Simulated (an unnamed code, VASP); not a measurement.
One calculation of GaN, two programs

POSCAR

```
GaN
1.0
    0.0000000000      2.2489367689      2.2489367689
    2.2489367689      0.0000000000      2.2489367689
    2.2489367689      2.2489367689      0.0000000000
Ga N
1 1
Direct
   -0.0040197989      0.0040197989     -0.0040197989
    0.7700094554      0.7299905446      0.7700094554
```

INCAR.step1

```
SYSTEM = GaN
PREC     = Accurate       ! precision mode
ENCUT    = 520            ! plane-wave cutoff, eV
ISMEAR   = 0              ! smearing method
SIGMA    = 0.05           ! smearing width, eV
LREAL    = .False.        ! projectors in reciprocal space
LASPH    = .True.         ! aspherical terms in the spheres
NELM     = 80             ! most SCF steps
NBANDS   = 16             ! bands
GGA      = PE             ! functional
ALGO     = Normal         ! electronic algorithm
EDIFF    = 1E-4           ! SCF threshold, eV
LWAVE    = .True.         ! write WAVECAR
LCHARG   = .False.        ! write CHGCAR
```

INCAR.step2

```
SYSTEM = GaN
PREC     = Accurate       ! precision mode
ENCUT    = 520            ! plane-wave cutoff, eV
EDIFF    = 1E-7           ! SCF threshold, eV
ISMEAR   = 0              ! smearing method
SIGMA    = 0.05           ! smearing width, eV
LREAL    = .False.        ! projectors in reciprocal space
LASPH    = .True.         ! aspherical terms in the spheres
NELM     = 80             ! most SCF steps
ALGO     = Normal         ! electronic algorithm
ISIF     = 2              ! what is computed and relaxed
LWAVE    = .False.        ! write WAVECAR
LCHARG   = .True.         ! write CHGCAR
METAGGA  = R2SCAN         ! meta-GGA
LMIXTAU  = .True.       
LELF     = .True.         ! ELF
LVHAR    = .True.       
NBANDS   = 16             ! bands
ISTART   = 1
```

The input KPOINTS:

```
Automatic mesh
0
Gamma
  10 10 10
  0 0 0
```

Input for the unnamed code:

```yaml
crystal:
  lattice:
    - [0.0, 2.2489367689, 2.2489367689]
    - [2.2489367689, 0.0, 2.2489367689]
    - [2.2489367689, 2.2489367689, 0.0]
  atoms:
    - { symbol: Ga, position: [-0.0040197989, 0.0040197989, -0.0040197989] }
    - { symbol: "N", position: [0.7700094554, 0.7299905446, 0.7700094554] }
basis:
  ecutwfc: 500
kpoints:
  mp_grid: { grid: [10, 10, 10] }
hamiltonian:
  xc: r2scan
scf:
  occupations: { method: gaussian, width: 0.05 }
output:
  forces: true
  stress: true
  eigenvalues: true
```

Change from the starting cell: mode 4 (546.1 1/cm) frozen in, largest displacement +0.090 Å.

Alike in both runs: task single point; functional r2SCAN; k mesh 10 × 10 × 10; occupations gaussian, width 0.05 eV; no spin polarisation.

|  | VASP | unnamed code |
| --- | --- | --- |
| version | VASP 6.6.1 | unnamed code |
| potentials or method | VASP PAW PBE potentials, release 64 (Ga_d, N) | scalar-relativistic, plane waves, PAW |
| plane-wave cutoff (eV) | 520 | 500 |
| valence electrons in the cell | 18 | 18 |

VASP gave:

- gap on the k mesh at the Fermi level (eV): 1.99
- least direct gap on the mesh (eV): 1.99
- pressure (GPa): 2.3
- traceless stress, the component that is largest in VASP (GPa): 6.83
- rms of the force components (eV/Å): 0.802

Question: What did the unnamed code give for the same quantities?

Answer: gap on the k mesh at the Fermi level (eV): 2.00; least direct gap on the mesh (eV): 2.00; pressure (GPa): 1.2; traceless stress, the component that is largest in VASP (GPa): 6.46; rms of the force components (eV/Å): 0.786.

VASP's potentials were made for PBE, not for r2SCAN. Atom by atom the forces differ by 0.016 eV/Å (rms over components).

How long it took:

- unnamed code: 4.8 s of wall time on 2 threads of an Intel Xeon Platinum 8375C (Ice Lake), started by `dft run input.yaml --threads 2 --pin off --max-ram 5120MiB --backend cpu --events-out ev --progress --plain --runs-dir out`.

Each run was timed once on a host shared with other jobs, which can slow it. A run may also have computed things that aren't shown. The unnamed code was a development build.
